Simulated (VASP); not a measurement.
Here is a VASP 6.6.1 calculation.

POSCAR

```
LiNbO3
1.0
    2.6034868670      1.5031238435      4.7352777634
   -2.6034868670      1.5031238435      4.7352777634
    0.0000000000     -3.0062476870      4.7352777634
Li Nb O
2 2 6
Direct
    0.6428622075      0.6428622075      0.6428622075
    0.3571377925      0.3571377925      0.3571377925
    0.8561694640      0.8561694640      0.8561694640
    0.1438305360      0.1438305360      0.1438305360
    0.0445810442      0.4384985159      0.7836872157
    0.7836872157      0.0445810442      0.4384985159
    0.4384985159      0.7836872157      0.0445810442
    0.9554189558      0.5615014841      0.2163127843
    0.2163127843      0.9554189558      0.5615014841
    0.5615014841      0.2163127843      0.9554189558
```

The input INCAR.step1:

```
ALGO = Normal
EDIFF = 1E-4
ENCUT = 520
GGA = PE
ISMEAR = 0
LASPH = T
LCHARG = F
LREAL = F
LWAVE = T
NBANDS = 45
NELM = 100
PREC = Accurate
SIGMA = 0.1
```

INCAR.step2

```
ALGO = Normal
EDIFF = 1E-6
ENCUT = 520
ISIF = 2
ISMEAR = 0
ISTART = 1
LASPH = T
LCHARG = F
LMIXTAU = T
LREAL = F
LWAVE = F
METAGGA = R2SCAN
NBANDS = 45
NELM = 100
PREC = Accurate
SIGMA = 0.1
```

Contents of KPOINTS:

```
k-points
0
Gamma
  6 6 6
```

Potentials or basis: VASP PAW PBE potentials, release 64 (Li_sv, Nb_sv, O).

Launch:

```sh
$ cat potpaw_PBE.64/Li_sv/POTCAR potpaw_PBE.64/Nb_sv/POTCAR potpaw_PBE.64/O/POTCAR > POTCAR
$ cp INCAR.step1 INCAR
$ mpirun -np 1 vasp_std > vasp.out
$ cp INCAR.step2 INCAR
$ mpirun -np 1 vasp_std > vasp.out
```

Predict the largest force.

0.028 eV/Å.

Estimate the band gap on the k mesh.

4.41 eV, direct.

Forces on the atoms (eV/Å):
```
Li   0.000  0.000  0.004
Li   0.000  0.000 -0.004
Nb   0.000  0.000  0.012
Nb   0.000  0.000 -0.012
O    0.004  0.004 -0.028
O   -0.006  0.002 -0.028
O    0.002 -0.006 -0.028
O   -0.004 -0.004  0.028
O    0.006 -0.002  0.028
O   -0.002  0.006  0.028
```

Caveat: the PAW data sets were made with another functional, which shifts forces and pressure a little. r2SCAN opens gaps a little over a GGA but as a rule still falls short of measured ones.

Timing: the r2SCAN single point behind this (10 atoms in its input) took 13 min of wall time on one MPI rank of AMD EPYC 9R45 (Zen 5). The host was shared with other jobs.
